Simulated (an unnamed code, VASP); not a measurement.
**Co2Ru: VASP beside the unnamed code**

INCAR

```
PREC = Accurate
ENCUT = 600
EDIFF = 1E-6
ISMEAR = 0
SIGMA = 0.1
LREAL = False
LASPH = True
NELM = 150
ALGO = Fast
ISIF = 3
LWAVE = False
LCHARG = False
ISPIN = 2
MAGMOM = 1.1 1.1 0.49
LORBIT = 11
LMAXMIX = 4
GGA = PE
IBRION = 2
NSW = 100
EDIFFG = -0.01
```

KPOINTS

```
regular mesh
0
Gamma
  14 14 14
```

Contents of POSCAR:

```
Co2Ru
1.0
    0.0000000000      2.7718567171      2.7718567171
    2.7718567171      0.0000000000      2.7718567171
    2.7718567171      2.7718567171      0.0000000000
Co Ru
2 1
Direct
    0.2500000000      0.2500000000      0.2500000000
    0.7500000000      0.7500000000      0.7500000000
    0.0000000000      0.0000000000      0.0000000000
```

Input for the unnamed code:

```yaml
crystal:
  lattice:
    - [0.0, 2.7718567171, 2.7718567171]
    - [2.7718567171, 0.0, 2.7718567171]
    - [2.7718567171, 2.7718567171, 0.0]
  atoms:
    - { symbol: Co, position: [0.25, 0.25, 0.25], spin: 1.1 }
    - { symbol: Co, position: [0.75, 0.75, 0.75], spin: 1.1 }
    - { symbol: Ru, position: [0.0, 0.0, 0.0], spin: 0.49 }
basis:
  ecutwfc: 420
kpoints:
  mp_grid: { grid: [14, 14, 14] }
hamiltonian:
  xc: pbe
scf:
  occupations: { method: gaussian, width: 0.1 }
output:
  forces: true
  stress: true
  eigenvalues: true
  populations: true
magnetization:
  spin_polarized: true
relax:
  adjacent_minimum: "off"
  f_tol: 0.01
  max_steps: 80
  cell: { stress_tol: 0.05 }
```

Alike in both runs: task relaxation of cell and atoms; functional PBE; k mesh 14 × 14 × 14; occupations gaussian, width 0.1 eV; collinear spin.

|  | VASP | unnamed code |
| --- | --- | --- |
| version | VASP 6.6.1 | unnamed code |
| potentials or method | VASP PAW PBE potentials, release 64 (Co, Ru_pv) | scalar-relativistic, plane waves, PAW |
| plane-wave cutoff (eV) | 600 | 420 |
| valence electrons in the cell | 32 | 50 |

```csv
,VASP,unnamed code,unnamed code less VASP
"gap on the k mesh at the Fermi level, each at its own relaxed structure (eV)",none,none,-
net moment per atom (μB),0.76,0.76,+0.006
size of the moment on the site where the two differ most (μB),0.94,0.97,+0.031
relaxed volume (Å³/atom),14.14,14.18,+0.041
relaxed length of the cell vector where the two differ most in proportion (Å),3.915,3.919,+0.0038
```

Site moments also hang on the region over which each program counts them. A gap of «none» marks a metal or a gap that the smearing closes. VASP's potentials hold 32 valence electrons a cell and the unnamed code's 50, so a difference there can come from the potentials and not from the codes.

Cost of the runs:

- unnamed code: 143 s of wall time on 1 thread of an Intel Xeon at 2.5 GHz (Skylake/Cascade Lake), started by `dft run input.yaml --threads 1 --pin off --max-ram 2560MiB --backend cpu --events-out ev --progress --plain --runs-dir out`.

Each run was timed once on a shared host, so it is rough. The unnamed code's time covers its whole relaxation, of 3 steps. The unnamed code was a development build.
